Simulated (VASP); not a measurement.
GaHgP2: relaxation of cell and atoms with PBE

The system is GaHgP2.

```xyz
4
Lattice="3.7388 0.0000 0.0000 -1.8694 3.2379 0.0000 0.0000 0.0000 5.7951" Properties=species:S:1:pos:R:3 pbc="T T T"
Ga    0.0000    0.0000    0.0000
Hg    0.0000    0.0000    2.8975
P     0.0000    2.1586    1.4488
P     1.8694    1.0793    4.3463
```

```json
{
 "Program": "VASP 6.6.1",
 "Task": "relaxation of cell and atoms",
 "Functional": "PBE",
 "Potentials or basis": "VASP PAW PBE potentials, release 64 (Ga_d, Hg, P)",
 "Cutoff": "500 eV",
 "k mesh": "6 × 6 × 4",
 "Occupations": "gaussian, width 0.1 eV",
 "Spin": "no spin polarisation",
 "Dipole correction": "no",
 "Further INCAR settings": "ALGO = Normal; EDIFF = 1e-07; IBRION = 2; EDIFFG = -0.04; NSW = 90; ISIF = 3"
}
```

- Relaxed volume: 19.35 Å³/atom
- Relaxed cell: a = 3.615 Å, b = 3.615 Å, c = 6.837 Å, α = 90.00°, β = 90.00°, γ = 120.00°
- Space group after relaxing (to 0.1 Å): P-3m1 (No. 164)
- Energy gained by relaxing: 174.8 meV/atom
- Ionic steps: 11
- Pressure after relaxing: -0.1 GPa
- Largest force after relaxing: 0.029 eV/Å
- Band gap on the k mesh: zero (an odd number of electrons rules out a gap without spin polarisation)

Forces in eV/Å, atoms in the order of the input:
```
Ga   0.000  0.000  0.000
Hg   0.000  0.000  0.000
P    0.000  0.000 -0.029
P    0.000  0.000  0.029
```

Stress tensor (GPa, compression positive):
```
 0.01  0.00  0.00
 0.00  0.01  0.00
 0.00  0.00 -0.32
```

Step by step:
| step | energy change (eV) | largest force (eV/Å) | pressure (GPa) | volume (Å³) |
| --- | --- | --- | --- | --- |
| 1 | 0.0000 | 1.3387 | 12.62 | 70.15 |
| 2 | -0.3781 | 0.5078 | -5.04 | 85.08 |
| 3 | -0.4411 | 0.6587 | -1.49 | 80.27 |
| 4 | -0.5231 | 0.5511 | -1.08 | 79.27 |
| 5 | -0.6540 | 0.1580 | 0.91 | 76.61 |
| 6 | -0.3895 | 1.0907 | 10.08 | 70.83 |
| 7 | -0.6701 | 0.0709 | 1.91 | 75.68 |
| 8 | -0.6935 | 0.0481 | -1.30 | 78.71 |
| 9 | -0.6961 | 0.0029 | -0.54 | 77.90 |
| 10 | -0.6961 | 0.0073 | -0.61 | 77.97 |
| 11 | -0.6991 | 0.0288 | -0.10 | 77.39 |

Final structure:
```yaml
crystal:
  lattice:
    - [3.61546, 0.00000, 0.00000]
    - [-1.80773, 3.13108, 0.00000]
    - [0.00000, 0.00000, 6.83674]
  atoms:
    - { symbol: Ga, position: [0.00000, 0.00000, 0.00000] }
    - { symbol: Hg, position: [0.00000, 0.00000, 0.50000] }
    - { symbol: P, position: [0.33333, 0.66667, 0.21314] }
    - { symbol: P, position: [0.66667, 0.33333, 0.78686] }
```

Levels at points of the mesh, in eV from the Fermi level:
```csv
k point,band 13,band 14,band 15,band 16,band 17,band 18,band 19,band 20,band 21
"(0.00, 0.00, 0.00)",-6.33,-0.82,0.39,0.39,0.40,0.99,0.99,4.10,5.34
"(0.50, 0.00, 0.00)",-4.93,-4.59,-3.26,-2.96,-1.79,0.81,1.63,2.82,3.27
"(0.00, 0.00, 0.50)",-4.74,-4.26,0.65,0.65,0.76,0.76,3.54,3.58,5.06
"(0.50, 0.00, 0.50)",-6.01,-4.74,-1.35,-1.29,-0.83,-0.14,-0.06,0.31,3.72
```

Run time: 3.4 min on 1 thread of Intel Xeon 8481C, with other jobs on the host, peak memory 0.21 GiB.

Caveat: a cell axis changed by over 15 % at a fixed basis, so the end point is rough; spin-orbit coupling is left out, which moves the levels of the heavy elements; an odd number of electrons without spin polarisation forces a metal; a magnetic or distorted state may lie lower.
